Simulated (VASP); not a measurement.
# Co (P6_3/mmc) in VASP: a series of runs

Co is run at these levels: PBEsol; tasks: relaxation of cell and atoms, single point.

Program: VASP 6.6.1. These are calculated values, not measurements. Logs are shortened: lines on timing, memory, paths and dates and some standing lists are left out, and cuts for length are marked.

### 1 The cell of the first run

The structure is hexagonal, space group P6_3/mmc (No. 194). The conventional cell has a = 2.494 Å, b = 2.494 Å, c = 4.033 Å, α = 90.00°, β = 90.00°, γ = 120.00°. Co (site symmetry -6m2) has 12 Co at 2.48 to 2.49 Å within 3.3 Å.

### 2 Relaxation of cell and atoms, PBEsol, collinear spin, ferromagnetic start

The input, INCAR:

```
SYSTEM = Co
PREC = Accurate
ENCUT = 600
EDIFF = 1E-7
ISMEAR = 0
SIGMA = 0.1
LREAL = .FALSE.
LASPH = .TRUE.
NELM = 150
ALGO = Normal
ISIF = 3
LWAVE = .FALSE.
LCHARG = .FALSE.
ISPIN = 2
MAGMOM = 1.86 1.86
LORBIT = 11
LMAXMIX = 4
GGA = PS
IBRION = 2
NSW = 70
EDIFFG = -0.005
```

The input, KPOINTS:

```
regular mesh
0
G
  21 21 10
  0 0 0
```

The input, POSCAR:

```
Co
1.0
    2.4937685660      0.0000000000      0.0000000000
   -1.2468842830      2.1596669293      0.0000000000
    0.0000000000      0.0000000000      4.0330681433
Co
2
Direct
    0.3333333333      0.6666666667      0.2500000000
    0.6666666667      0.3333333333      0.7500000000
```

Potentials or basis: VASP PAW PBE potentials, release 64 (Co).

On the command line:

```bash
$ cat potpaw_PBE.64/Co/POTCAR > POTCAR
$ mpirun -np 1 vasp_std > vasp.out
```

OUTCAR:

```text
SYSTEM = Co
   PREC = Accurate
   ENCUT = 600
   EDIFF = 1E-7
   ISMEAR = 0
   LREAL = .FALSE.
   LASPH = .TRUE.
   NELM = 150
   ISIF = 3
   ISPIN = 2
   LORBIT = 11
   GGA = PS
   IBRION = 2
   NSW = 70
   EDIFFG = -0.005

 ion  position               nearest neighbor table
   1  0.333  0.667  0.250-   2 2.48   2 2.48   2 2.48   2 2.48   2 2.48   2 2.48
   2  0.667  0.333  0.750-   1 2.48   1 2.48   1 2.48   1 2.48   1 2.48   1 2.48

  LATTYP: Found a hexagonal cell.
 ALAT       =     2.4937685660
 C/A-ratio  =     1.6172583929

  Lattice vectors:

 A1 = (   2.4937685660,   0.0000000000,   0.0000000000)
 A2 = (  -1.2468842830,   2.1596669293,   0.0000000000)
 A3 = (   0.0000000000,   0.0000000000,   4.0330681433)

Analysis of symmetry for initial positions (statically):
=====================================================================
 Subroutine PRICEL returns:
 Original cell was already a primitive cell.

 Routine SETGRP: Setting up the symmetry group for a
 hexagonal supercell.

 Subroutine GETGRP returns: Found 24 space group operations
 (whereof 12 operations were pure point group operations)
 out of a pool of 24 trial point group operations.

The static configuration has the point symmetry D_3d.
 The point group associated with its full space group is D_6h.

Analysis of symmetry for dynamics (positions and initial velocities):
=====================================================================
 Subroutine PRICEL returns:
 Original cell was already a primitive cell.

 Routine SETGRP: Setting up the symmetry group for a
 hexagonal supercell.

 Subroutine GETGRP returns: Found 24 space group operations
 (whereof 12 operations were pure point group operations)
 out of a pool of 24 trial point group operations.

The dynamic configuration has the point symmetry D_3d.
 The point group associated with its full space group is D_6h.

Analysis of structural, dynamic, and magnetic symmetry:
=====================================================================
 Subroutine PRICEL returns:
 Original cell was already a primitive cell.

 Routine SETGRP: Setting up the symmetry group for a
 hexagonal supercell.

 Subroutine GETGRP returns: Found 24 space group operations
 (whereof 12 operations were pure point group operations)
 out of a pool of 24 trial point group operations.

The overall configuration has the point symmetry D_3d.
 The point group associated with its full space group is D_6h.

 Subroutine INISYM returns: Found 24 space group operations
 (whereof 12 operations are pure point group operations),
 and found     1 'primitive' translations

----------------------------------------------------------------------------------------

                                     Primitive cell

  volume of cell :      21.7209

  direct lattice vectors                    reciprocal lattice vectors
     2.493768566  0.000000000  0.000000000     0.400999521  0.231517181  0.000000000
    -1.246884283  2.159666929  0.000000000     0.000000000  0.463034363  0.000000000
     0.000000000  0.000000000  4.033068143     0.000000000  0.000000000  0.247950187

  length of vectors
     2.493768566  2.493768566  4.033068143     0.463034363  0.463034363  0.247950187

  position of ions in fractional coordinates (direct lattice)
     0.333333333  0.666666667  0.250000000
     0.666666667  0.333333333  0.750000000

  ion indices of the primitive-cell ions
   primitive index   ion index
                 1           1
                 2           2

----------------------------------------------------------------------------------------

 KPOINTS: regular mesh

Automatic generation of k-mesh.
 Grid dimensions read from file:
 generate k-points for:   21   21   10

 Generating k-lattice:

  Cartesian coordinates                     Fractional coordinates (reciprocal lattice)
     0.019095215  0.011024628  0.000000000     0.047619048  0.000000000  0.000000000
     0.000000000  0.022049255  0.000000000     0.000000000  0.047619048  0.000000000
     0.000000000  0.000000000  0.024795019     0.000000000  0.000000000  0.100000000

  Length of vectors
     0.022049255  0.022049255  0.024795019

  Shift w.r.t. Gamma in fractional coordinates (k-lattice)
     0.000000000  0.000000000  0.000000000

 Subroutine IBZKPT returns following result:
 ===========================================

 Found    288 irreducible k-points:

 Following reciprocal coordinates:
            Coordinates               Weight
  0.000000  0.000000  0.000000      1.000000
  0.047619  0.000000  0.000000      6.000000
  0.095238 -0.000000  0.000000      6.000000
  0.142857  0.000000  0.000000      6.000000
  0.190476 -0.000000  0.000000      6.000000
  0.238095 -0.000000  0.000000      6.000000
[... 16 lines left out ...]
  0.142857  0.095238  0.000000     12.000000
  0.190476  0.095238  0.000000     12.000000
 [... further k-points ...]
   k-points           NKPTS =    288   k-points in BZ     NKDIM =    288   number of bands    NBANDS=     15
   number of dos      NEDOS =    301   number of ions     NIONS =      2
   total plane-waves  NPLWV =  12800
   dimension x,y,z NGX =    20 NGY =   20 NGZ =   32
   dimension x,y,z NGXF=    40 NGYF=   40 NGZF=   64
   ions per type =               2
   NGX,Y,Z   is equivalent  to a cutoff of  13.33, 13.33, 13.19 a.u.
   NGXF,Y,Z  is equivalent  to a cutoff of  26.67, 26.67, 26.38 a.u.
 SYSTEM =  Co
   PREC   = accura    normal or accurate (medium, high low for compatibility)
   ISTART =      0    job   : 0-new  1-cont  2-samecut
   ICHARG =      2    charge: 1-file 2-atom 10-const
   ISPIN  =      2    spin polarized calculation?
   LNONCOLLINEAR =      F non collinear calculations
   LSORBIT =      F    spin-orbit coupling
   LASPH  =      T    aspherical Exc in radial PAW
   ENCUT  =  600.0 eV  44.10 Ry    6.64 a.u.   4.98  4.98  8.06*2*pi/ulx,y,z
   NELM   =    150;   NELMIN=  2; NELMDL= -5     # of ELM steps
   EDIFF  = 0.1E-06   stopping-criterion for ELM
   LREAL  =      F    real-space projection
   EDIFFG = -.5E-02   stopping-criterion for IOM
   NSW    =     70    number of steps for IOM
   IBRION =      2    ionic relax: 0-MD 1-quasi-New 2-CG
   NFREE  =      1    steps in history (QN), initial steepest desc. (CG)
   ISIF   =      3    stress and relaxation
   ISYM   =      2    0-nonsym 1-usesym 2-fastsym
   POTIM  = 0.5000    time-step for ionic-motion
   TEBEG  =    0.0;   TEEND  =   0.0 temperature during run
   PSTRESS=    0.0 pullay stress
   NELECT =      18.0000    total number of electrons
   NUPDOWN=      -1.0000    fix difference up-down
   EMIN   =  10.00;   EMAX   =-10.00  energy-range for DOS
   EFERMI =   0.00;   METHOD = LEGACY
   ISMEAR =     0;   SIGMA  =   0.10  broadening in eV -4-tet -1-fermi 0-gaus
   EFERMI_NEDOS =   21; number of points for ismear=-14 and -15
   IALGO  =     38    algorithm
   IMIX   =      4    mixing-type and parameters
     AMIX     =   0.40;   BMIX     =  1.00
     AMIX_MAG =   1.60;   BMIX_MAG =  1.00
  volume/ion in A,a.u.               =      10.86        73.29
  Fermi-wavevector in a.u.,A,eV,Ry     =   1.537704  2.905840 32.171447  2.364535
  Thomas-Fermi vector in A             =   2.644176
   LORBIT       =     11    0 simple, 1 ext, 2 COOP (PROOUT), +10 PAW based schemes
   GGA     = PS    functional components
   LHFCALC =     F    Hartree Fock is set to
   AEXX    =    0.0000 exact exchange contribution
   IVDW    =     0    specifies the selected vdW correction
   LEPSILON=     F    determine dielectric tensor
   LRPA    =     F    only Hartree local field effects (RPA)
 conjugate gradient relaxation of ions
 spin polarized calculation
 Gauss-broadening in eV      SIGMA  =   0.10
  energy-cutoff  :      600.00
  volume of cell :       21.72
 maximum number of plane-waves:       756
 NGX is ok and might be reduce to    20

--------------------------------------- Ionic step        1  -------------------------------------------

 number of electron      17.9999994 magnetization       3.1989378

 Free energy of the ion-electron system (eV)
  ---------------------------------------------------
  ext. energy  EPLUGINS =         0.00000000
  ---------------------------------------------------
  free energy    TOTEN  =       -15.43890123 eV

  energy without entropy =      -15.42965434  energy(sigma->0) =      -15.43427778

------------------------ aborting loop because EDIFF is reached ----------------------------------------

  FORCE on cell =-STRESS in cart. coord.  units (eV):
  Direction    XX          YY          ZZ          XY          YZ          ZX
  --------------------------------------------------------------------------------------
  -------------------------------------------------------------------------------------
  Total       -1.4693981     -1.4693981     -1.5013040      0.0000000     -0.0000000      0.0000000
  in kB     -108.3855988   -108.3855988   -110.7390339      0.0000000     -0.0000000      0.0000000
  external PRESSURE =    -109.1700772 kB  Pullay stress =       0.0000000 kB
[... 201 lines left out ...]
  energy  without entropy=      -15.4695965243  energy(sigma->0) =      -15.47372460

--------------------------------------- Ionic step        7  -------------------------------------------

 number of electron      18.0000002 magnetization       3.1050097

 Free energy of the ion-electron system (eV)
  ---------------------------------------------------
  ext. energy  EPLUGINS =         0.00000000
  ---------------------------------------------------
  free energy    TOTEN  =       -15.47785565 eV

  energy without entropy =      -15.46961978  energy(sigma->0) =      -15.47373771

 E-fermi :  10.7887     XC(G=0): -13.8782

 val. band max:       10.7882577409   @ k =   0.2381   0.1429   0.4000
 cond. band min:      10.7903101529   @ k =   0.2381   0.0476   0.3000
 fundamental gap:      0.0020524121
 Fermi energy:        10.7887068329

 spin component 1

 k-point     1 :       0.0000    0.0000    0.0000
  band No.  band energies     occupation
      1       1.5282      1.00000
      2       5.4165      1.00000
      3       8.1475      1.00000
      4       8.1636      1.00000
      5       8.1636      1.00000
      6       8.5075      1.00000
      7       8.5075      1.00000
      8       8.8825      1.00000
      9       8.8825      1.00000
     10      10.0852      1.00000
     11      10.0852      1.00000
     12      10.6532      0.97236
     13      17.6183      0.00000
     14      33.1228      0.00000
     15      36.1706      0.00000
[... 399 lines left out ...]
      1       3.6531      1.00000
      2       6.3552      1.00000
      3       7.1708      1.00000
      4       7.2710      1.00000
      5       8.1925      1.00000
      6       8.2304      1.00000
      7       8.7336      1.00000
      8       8.9286      1.00000
      9       9.2196      1.00000
     10       9.5471      1.00000
     11      10.2239      1.00000
     12      15.4696      0.00000
     13      18.0994      0.00000
     14      24.4923      0.00000
     15      27.0351      0.00000

 [... further k-points ...]

 spin component 2

 k-point     1 :       0.0000    0.0000    0.0000
  band No.  band energies     occupation
      1       1.5908      1.00000
      2       6.3410      1.00000
      3       9.7116      1.00000
      4       9.7248      1.00000
      5       9.7248      1.00000
      6      10.1217      1.00000
      7      10.1217      1.00000
      8      10.5669      0.99915
      9      10.5669      0.99915
     10      10.6750      0.94605
     11      11.8839      0.00000
     12      11.8839      0.00000
     13      18.6241      0.00000
     14      32.9585      0.00000
     15      36.3333      0.00000
[... 443 lines left out ...]
  FREE ENERGIE OF THE ION-ELECTRON SYSTEM (eV)
  ---------------------------------------------------
  free  energy   TOTEN  =       -15.4778556452 eV

  energy  without entropy=      -15.4696197754  energy(sigma->0) =      -15.47373771

 reached required accuracy - stopping structural energy minimisation

 total charge

# of ion       s       p       d       tot
------------------------------------------
    1        0.510   0.570   7.295   8.374
    2        0.510   0.570   7.295   8.374
--------------------------------------------------
tot          1.020   1.139  14.589  16.748

 magnetization (x)

# of ion       s       p       d       tot
------------------------------------------
    1       -0.016  -0.053   1.628   1.559
    2       -0.016  -0.053   1.628   1.559
--------------------------------------------------
tot         -0.031  -0.106   3.255   3.118
```

Run time: 10 min. Hardware: 1 thread of Intel Xeon Platinum 8488C (Sapphire Rapids), shared host; peak memory 0.3 GiB.

What came out:

| Property | Result |
| --- | --- |
| Free energy | -15.4779 eV |
| Relaxed volume | 10.32 Å³/atom |
| Relaxed cell | a = 2.453 Å, b = 2.453 Å, c = 3.961 Å, α = 90.00°, β = 90.00°, γ = 120.00° |
| Space group after relaxing (to 0.1 Å) | P6_3/mmc (No. 194) |
| Energy gained by relaxing | 19.5 meV/atom |
| Ionic steps | 7 |
| Pressure after relaxing | 0.0 GPa |
| Net moment | 3.11 μB per cell |
| Site moments | Co +1.56 μB |
| Valence electrons inside the program's atomic spheres | Co 8.37 |

Step by step:
| step | energy change (eV) | largest force (eV/Å) | pressure (GPa) | volume (Å³) |
| --- | --- | --- | --- | --- |
| 1 | 0.0000 | 0.0000 | -10.92 | 21.72 |
| 2 | 0.0178 | 0.0000 | 16.62 | 19.48 |
| 3 | -0.0389 | 0.0000 | -0.15 | 20.65 |
| 4 | -0.0389 | 0.0000 | 0.11 | 20.63 |
| 5 | -0.0389 | 0.0000 | -0.12 | 20.65 |
| 6 | -0.0390 | 0.0000 | -0.06 | 20.65 |
| 7 | -0.0390 | 0.0000 | 0.02 | 20.64 |

Final structure:
```
Co
1.0
     2.45284    0.00000    0.00000
    -1.22642    2.12422    0.00000
     0.00000    0.00000    3.96083
Co
2
Direct
  0.33333 0.66667 0.25000
  0.66667 0.33333 0.75000
```

Levels at points of the mesh, in eV from the Fermi level:
Spin up:
| k point | band 8 | band 9 | band 10 | band 11 | band 12 | band 13 |
| --- | --- | --- | --- | --- | --- | --- |
| (0.00, 0.00, 0.00) | -1.91 | -1.91 | -0.70 | -0.70 | -0.14 | 6.83 |
| (0.00, 0.00, 0.50) | -2.70 | -1.04 | -1.04 | -1.04 | -1.04 | 15.61 |
Spin down:
```
           k point  band 4  band 5  band 6  band 7  band 8  band 9  band 10  band 11
(0.00, 0.00, 0.00)   -1.06   -1.06   -0.67   -0.67   -0.22   -0.22    -0.11     1.10
(0.00, 0.00, 0.50)   -1.66   -1.14   -1.14   -1.14   -1.14    0.73     0.73     0.73
```

Caveat: the PAW data sets were made with another functional, which shifts forces and pressure a little.

### 3 Single point, PBEsol, collinear spin, ferromagnetic start

This run uses another cell than the first one, of 10.36 Å³/atom.

The input, INCAR:

```
  PREC = Accurate
  ENCUT = 520
  EDIFF = 1E-6
  ISMEAR = 0
  SIGMA = 0.1
  LREAL = F
  LASPH = T
  NELM = 150
  ALGO = Fast
  ISIF = 2
  LWAVE = F
  LCHARG = F
  ISPIN = 2
  MAGMOM = 1.86 1.86
  LORBIT = 11
  LMAXMIX = 4
  GGA = PS
  NBANDS = 20
```

The input, KPOINTS:

```
regular mesh
0
Gamma
  21 21 10
```

The input, POSCAR:

```
Co
1.0
    2.4559237007      0.0000000000      0.0000000000
   -1.2279618503      2.1268923146      0.0000000000
    0.0000000000      0.0000000000      3.9680105249
Co
2
Direct
    0.3333333333      0.6666666667      0.2500000000
    0.6666666667      0.3333333333      0.7500000000
```

Potentials or basis: VASP PAW PBE potentials, release 64 (Co).

On the command line:

```bash
$ cat potpaw_PBE.64/Co/POTCAR > POTCAR
$ mpirun -np 1 vasp_std > vasp.out
```

Run time: 2.7 min. Hardware: 1 thread of Intel Xeon (Emerald Rapids), shared host; peak memory 0.27 GiB.

It converged, with:

```yaml
Free_energy: -15.4774 eV
Pressure: -0.9 GPa
Net_moment: 3.11 μB per cell
Site_moments: Co +1.56 μB
Valence_electrons_inside_the_program's_atomic_spheres: Co 8.37
```

Stress tensor (GPa, compression positive):
```
-0.87  0.00  0.00
 0.00 -0.87  0.00
 0.00  0.00 -1.02
```

Levels at points of the mesh, in eV from the Fermi level:
Spin up:
```csv
k point,band 8,band 9,band 10,band 11,band 12,band 13
"(0.00, 0.00, 0.00)",-1.90,-1.90,-0.71,-0.71,-0.14,6.78
"(0.00, 0.00, 0.50)",-2.69,-1.05,-1.05,-1.05,-1.05,15.55
```
Spin down:
```tsv
k point	band 4	band 5	band 6	band 7	band 8	band 9	band 10	band 11
(0.00, 0.00, 0.00)	-1.06	-1.06	-0.66	-0.66	-0.22	-0.22	-0.12	1.09
(0.00, 0.00, 0.50)	-1.65	-1.13	-1.13	-1.13	-1.13	0.73	0.73	0.73
```

Caveat: the PAW data sets were made with another functional, which shifts forces and pressure a little.
